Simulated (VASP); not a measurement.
Here is a VASP 6.6.1 calculation.

Contents of POSCAR:

```
PC
1.0
    0.0000000000      2.3041880000      2.3041880000
    2.3041880000      0.0000000000      2.3041880000
    2.3041880000      2.3041880000      0.0000000000
C P
1 1
Direct
    0.0000000000      0.0000000000      0.0000000000
    0.5000000000      0.5000000000      0.5000000000
```

Contents of INCAR.step1:

```
SYSTEM = PC
ALGO = Normal ; EDIFF = 1E-5
ENCUT = 660 ; GGA = PE
GGA_COMPAT = .FALSE. ; ISMEAR = -1
ISYM = 0 ; LASPH = .TRUE.
LCHARG = .FALSE. ; LREAL = .FALSE.
LWAVE = .TRUE. ; NBANDS = 12
NELM = 120 ; PREC = Accurate
SIGMA = 0.1
```

File INCAR.step2:

```
SYSTEM = PC
ALGO = Normal ; EDIFF = 1E-6
ENCUT = 660 ; GGA_COMPAT = .FALSE.
ISIF = 2 ; ISMEAR = -1
ISTART = 1 ; ISYM = 0
LASPH = .TRUE. ; LCHARG = .FALSE.
LMIXTAU = .TRUE. ; LREAL = .FALSE.
LWAVE = .FALSE. ; METAGGA = R2SCAN
NBANDS = 12 ; NELM = 120
PREC = Accurate ; SIGMA = 0.1
```

File KPOINTS:

```
k-points
0
G
  7 7 7
  0 0 0
```

Potentials or basis: VASP PAW PBE potentials, release 64 (C, P).

Run with:

```bash
$ cat potpaw_PBE.64/C/POTCAR potpaw_PBE.64/P/POTCAR > POTCAR
$ cp INCAR.step1 INCAR
$ mpirun -np 1 vasp_std > vasp.out
$ cp INCAR.step2 INCAR
$ mpirun -np 1 vasp_std > vasp.out
```

Q: Predict the pressure.

A: -34.4 GPa.

Q: What does it give for the band gap on the k mesh?

A: Zero (an odd number of electrons rules out a gap without spin polarisation).

Caveat: the cell stands under tension; the PAW data sets were made with another functional, which shifts forces and pressure a little; an odd number of electrons without spin polarisation forces a metal; a magnetic or distorted state may lie lower.

The r2SCAN single point behind this (2 atoms in its input) needed 7.7 min of wall time on one MPI rank of Intel Xeon 8481C. The host was shared with other jobs.
